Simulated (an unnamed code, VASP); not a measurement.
## One calculation of AlGeRu, two programs

Contents of POSCAR:

```
AlGeRu
1.0
    4.2793210000      0.0000000000      0.0000000000
   -2.1396610000      3.7060050000      0.0000000000
    0.0000000000      0.0000000000      5.3805250000
Ge Ru Al
2 2 2
Direct
    0.3333000000      0.6667000000      0.7500000000
    0.6666000000      0.3333000000      0.2500000000
    0.3333000000      0.6667000000      0.2500000000
    0.6666000000      0.3333000000      0.7500000000
    0.0000000000      0.0000000000      0.0000000000
    0.0000000000      0.0000000000      0.5000000000
```

File INCAR.step1:

```
PREC = Accurate ; ENCUT = 600
ISMEAR = -1 ; SIGMA = 0.1
LREAL = False ; LASPH = True
NELM = 80 ; GGA = PE
ALGO = Normal ; EDIFF = 1E-4
LWAVE = True ; LCHARG = False
```

INCAR.step2

```
PREC = Accurate ; ENCUT = 600
EDIFF = 1E-6 ; ISMEAR = -1
SIGMA = 0.1 ; LREAL = False
LASPH = True ; NELM = 80
ALGO = Normal ; ISIF = 3
LWAVE = False ; LCHARG = False
METAGGA = R2SCAN ; LMIXTAU = True
IBRION = 2 ; NSW = 60
EDIFFG = -0.01 ; ISTART = 1
```

File KPOINTS:

```
regular mesh
0
Gamma
  5 5 4
```

Input for the unnamed code:

```yaml
crystal:
  lattice:
    - [4.279321, 0.0, 0.0]
    - [-2.139661, 3.706005, 0.0]
    - [0.0, 0.0, 5.380525]
  atoms:
    - { symbol: Ge, position: [0.3333, 0.6667, 0.75] }
    - { symbol: Ge, position: [0.6666, 0.3333, 0.25] }
    - { symbol: Ru, position: [0.3333, 0.6667, 0.25] }
    - { symbol: Ru, position: [0.6666, 0.3333, 0.75] }
    - { symbol: Al, position: [0.0, 0.0, 0.0] }
    - { symbol: Al, position: [0.0, 0.0, 0.5] }
  symmetry: { tolerance: 0.0003 }
kpoints:
  mp_grid: { grid: [5, 5, 4], shift: [0, 0, 0] }
magnetization:
  spin_polarized: false
scf:
  occupations: { method: fermi_dirac }
hamiltonian:
  pseudopotentials: { kind: paw }
  xc: r2scan
basis:
  ecutwfc: 500
output:
  forces: true
  stress: true
  eigenvalues: true
relax:
  max_steps: 40
  cell: {}
```

Alike in both runs: task relaxation of cell and atoms; functional r2SCAN; k mesh 5 × 5 × 4; no spin polarisation.

|  | VASP | unnamed code |
| --- | --- | --- |
| version | VASP 6.6.1 | unnamed code |
| potentials or method | VASP PAW PBE potentials, release 64 (Ge_d, Ru_pv, Al) | PAW plane waves |
| plane-wave cutoff (eV) | 600 | 500 |
| occupations | fermi-dirac, width 0.1 eV | fermi-dirac |
| valence electrons in the cell | 62 | 66 |

The unnamed code gave:

```
gap on the k mesh at the Fermi level, each at its own relaxed structure (eV)  : none
relaxed volume (Å³/atom)                                                      : 14.45
relaxed length of the cell vector where the two differ most in proportion (Å) : 5.258
```

Problem. What did VASP give for the same quantities?

Solution. gap on the k mesh at the Fermi level, each at its own relaxed structure (eV): none; relaxed volume (Å³/atom): 14.46; relaxed length of the cell vector where the two differ most in proportion (Å): 5.254.

VASP's potentials were made for PBE, not for r2SCAN. A gap of «none» marks a metal or a gap that the smearing closes. VASP's potentials hold 62 valence electrons a cell and the unnamed code's 66, so a difference there can come from the potentials and not from the codes. The unnamed code's warnings: structure snapped to symmetry.

Time and hardware:

|  | unnamed code | VASP |
| --- | --- | --- |
| wall time | 26 s | not given |
| run on | 1 thread | 1 core |
| processor | Intel Xeon 6975P-C (Granite Rapids) | AMD EPYC 7R13 (Zen 3) |
| launch command | `dft run input.yaml --threads 1 --pin off --max-ram 2560MiB --backend cpu --events-out ev --progress --plain --runs-dir out` | `mpirun -np 1 vasp_std > vasp.out` |

Each run was timed once on a host shared with other jobs, which can slow it. The unnamed code's time covers its whole relaxation, of 6 steps. The unnamed code was a development build.
